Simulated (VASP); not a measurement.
# ZrWSe3 in VASP: a series of runs, part 2 of 2

VASP 6.6.1. Earlier steps stand in the parts before.

### Step 3. Single point, PBE

Input file INCAR:

```
SYSTEM = ZrWSe3
PREC = Accurate ; ENCUT = 500
EDIFF = 1E-6 ; ISMEAR = 0
SIGMA = 0.15 ; LREAL = .False.
LASPH = .True. ; NELM = 120
ALGO = Normal ; ISIF = 2
LWAVE = .False. ; LCHARG = .False.
GGA = PE ; NBANDS = 55
GGA_COMPAT = .False.
```

Input file KPOINTS:

```
regular mesh
0
Gamma
  2 2 2
  0 0 0
```

Input file POSCAR:

```
ZrWSe3
1.0
    0.0000000000      4.9008241616      4.9008241616
    4.9008241616      0.0000000000      4.9008241616
    4.9008241616      4.9008241616      0.0000000000
Zr W Se
2 2 6
Direct
    0.7500000000      0.7500000000      0.7500000000
    0.2500000000      0.2500000000      0.2500000000
    0.5000000000      0.5000000000      0.5000000000
    0.0000000000      0.0000000000      0.0000000000
    0.2499380673      0.7500619327      0.7500619327
    0.7500619327      0.2499380673      0.2499380673
    0.7500619327      0.2499380673      0.7500619327
    0.2499380673      0.7500619327      0.2499380673
    0.7500619327      0.7500619327      0.2499380673
    0.2499380673      0.2499380673      0.7500619327
```

Potentials or basis: VASP PAW PBE potentials, release 64 (Zr_sv, W_sv, Se).

Command:

```bash
> cat potpaw_PBE.64/Zr_sv/POTCAR potpaw_PBE.64/W_sv/POTCAR potpaw_PBE.64/Se/POTCAR > POTCAR
> mpirun -np 1 vasp_std > vasp.out
```

It took 87 s on 1 thread of Intel Xeon 8481C, shared host; peak memory 0.4 GiB.

The run converged. Its results:

- Free energy: -60.2720 eV
- Pressure: -0.2 GPa
- Largest force: 0.019 eV/Å
- Band gap on the k mesh: zero (bands 44 and 45 overlap by 0.54 eV)

Forces on the atoms (eV/Å):
```
Zr   0.000  0.000  0.000
Zr   0.000  0.000  0.000
W    0.000  0.000  0.000
W    0.000  0.000  0.000
Se  -0.019  0.000  0.000
Se   0.019  0.000  0.000
Se   0.000 -0.019  0.000
Se   0.000  0.019  0.000
Se   0.000  0.000 -0.019
Se   0.000  0.000  0.019
```

Levels at points of the mesh, in eV from the Fermi level:
| k point | band 44 | band 45 | band 46 | band 47 | band 48 | band 49 |
| --- | --- | --- | --- | --- | --- | --- |
| (0.00, 0.00, 0.00) | -0.13 | -0.13 | -0.12 | 0.04 | 0.40 | 0.40 |
| (0.50, 0.00, 0.00) | -0.18 | -0.13 | -0.13 | 0.29 | 0.29 | 0.87 |
| (0.50, 0.50, 0.00) | 0.41 | 0.42 | 0.54 | 0.54 | 0.93 | 1.04 |

Caveat: the k points lie up to 0.56 Å⁻¹ apart, too coarse for converged energies and pressures of a metal; spin-orbit coupling is left out, which moves the levels of the heavy elements.

### Step 4. Single point, PBE

This run uses another cell than the first one, of 23.62 Å³/atom.

Input file INCAR:

```
ALGO = Normal
EDIFF = 1E-6
ENCUT = 500
GGA = PE
GGA_COMPAT = F
ISIF = 2
ISMEAR = 0
LASPH = T
LCHARG = T
LELF = T
LREAL = F
LVHAR = T
LWAVE = F
NBANDS = 30
NELM = 120
PREC = Accurate
SIGMA = 0.15
```

Input file KPOINTS:

```
k-points
0
Gamma
  3 3 3
```

Input file POSCAR:

```
ZrWSe3
1.0
    4.9063557071      0.0000000000      0.0000000000
    0.0000000000      4.9063557071      0.0000000000
    0.0000000000      0.0000000000      4.9063557071
Zr W Se
1 1 3
Direct
    0.5000000000      0.5000000000      0.5000000000
    0.0000000000      0.0000000000      0.0000000000
    0.5000000000      0.0000000000      0.0000000000
    0.0000000000      0.5000000000      0.0000000000
    0.0000000000      0.0000000000      0.5000000000
```

Potentials or basis: VASP PAW PBE potentials, release 64 (Zr_sv, W_sv, Se).

Command:

```bash
> cat potpaw_PBE.64/Zr_sv/POTCAR potpaw_PBE.64/W_sv/POTCAR potpaw_PBE.64/Se/POTCAR > POTCAR
> mpirun -np 1 vasp_std > vasp.out
```

OUTCAR:

```text
EDIFF = 1E-6
   ENCUT = 500
   GGA = PE
   ISIF = 2
   ISMEAR = 0
   LASPH = T
   LREAL = F
   NELM = 120
   PREC = Accurate

 ion  position               nearest neighbor table
   1  0.500  0.500  0.500-
   2  0.000  0.000  0.000-   3 2.45   4 2.45   5 2.45   5 2.45   4 2.45   3 2.45
   3  0.500  0.000  0.000-   2 2.45   2 2.45
   4  0.000  0.500  0.000-   2 2.45   2 2.45
   5  0.000  0.000  0.500-   2 2.45   2 2.45
[... 312 lines left out ...]
  Direction    XX          YY          ZZ          XY          YZ          ZX
  --------------------------------------------------------------------------------------
  -------------------------------------------------------------------------------------
  Total        0.0772644      0.0772644      0.0772644     -0.0000000     -0.0000000     -0.0000000
  in kB        1.0481250      1.0481250      1.0481250     -0.0000000     -0.0000000     -0.0000000
  external PRESSURE =       1.0481250 kB  Pullay stress =       0.0000000 kB

 VOLUME and BASIS-vectors are now :
 -----------------------------------------------------------------------------
  energy-cutoff  :      500.00
  volume of cell :      118.11
      direct lattice vectors                 reciprocal lattice vectors
     4.906355707  0.000000000  0.000000000     0.203817265  0.000000000  0.000000000
     0.000000000  4.906355707  0.000000000     0.000000000  0.203817265  0.000000000
     0.000000000  0.000000000  4.906355707     0.000000000  0.000000000  0.203817265

 POSITION                                       TOTAL-FORCE (eV/Angst)
 -----------------------------------------------------------------------------------
      2.45318      2.45318      2.45318         0.000000      0.000000      0.000000
      0.00000      0.00000      0.00000         0.000000      0.000000      0.000000
      2.45318      0.00000      0.00000         0.000000      0.000000      0.000000
      0.00000      2.45318      0.00000         0.000000      0.000000      0.000000
      0.00000      0.00000      2.45318         0.000000      0.000000      0.000000
 -----------------------------------------------------------------------------------
    total drift:                                0.000000      0.000000      0.000000

  FREE ENERGIE OF THE ION-ELECTRON SYSTEM (eV)
  ---------------------------------------------------
  free  energy   TOTEN  =       -29.7344981260 eV

  energy  without entropy=      -29.6047871083  energy(sigma->0) =      -29.66964262
```

stdout:

```text
POSCAR found type information on POSCAR ZrW Se
 POSCAR found :  3 types and       5 ions
 scaLAPACK will be used
 LDA part: xc-table for (Slater+PW92), standard interpolation
 POSCAR, INCAR and KPOINTS ok, starting setup
 FFT: planning ... GRIDC
 FFT: planning ... GRID_SOFT
 FFT: planning ... GRID
 WAVECAR not read
 entering main loop
```

Wall time 24 s (1 thread of Intel Xeon 8481C, shared host); peak memory 0.21 GiB.

Results:

* Free energy: -29.7345 eV
* Pressure: 0.1 GPa
* Band gap on the k mesh: zero (bands 22 and 23 overlap by 1.38 eV)

Caveat: the k points lie up to 0.43 Å⁻¹ apart, too coarse for converged energies and pressures of a metal; spin-orbit coupling is left out, which moves the levels of the heavy elements.

### Step 5. The runs side by side

| cell | k mesh | gap on the mesh (eV) | pressure (GPa) |
| --- | --- | --- | --- |
| a = 5.074 Å, 5 atoms, atomic positions A | 3 × 3 × 3 | none | -0.2 |
| a = 6.931 Å, angles 60.0°, 10 atoms, atomic positions B | 2 × 2 × 2 | none | -0.2 |
| a = 4.906 Å, 5 atoms, atomic positions C | 3 × 3 × 3 | none | 0.1 |

Alike in all rows: task single point; level PBE; potentials or basis VASP PAW PBE potentials, release 64 (Zr_sv, W_sv, Se); no spin polarisation; cutoff (eV) 500; smearing gaussian 0.15 eV.

Caveats: all runs use coarse meshes; spin-orbit coupling is left out, which moves the levels of the heavy elements.

Total energies depend on the potentials used, so only differences within one code and one set of settings carry meaning.
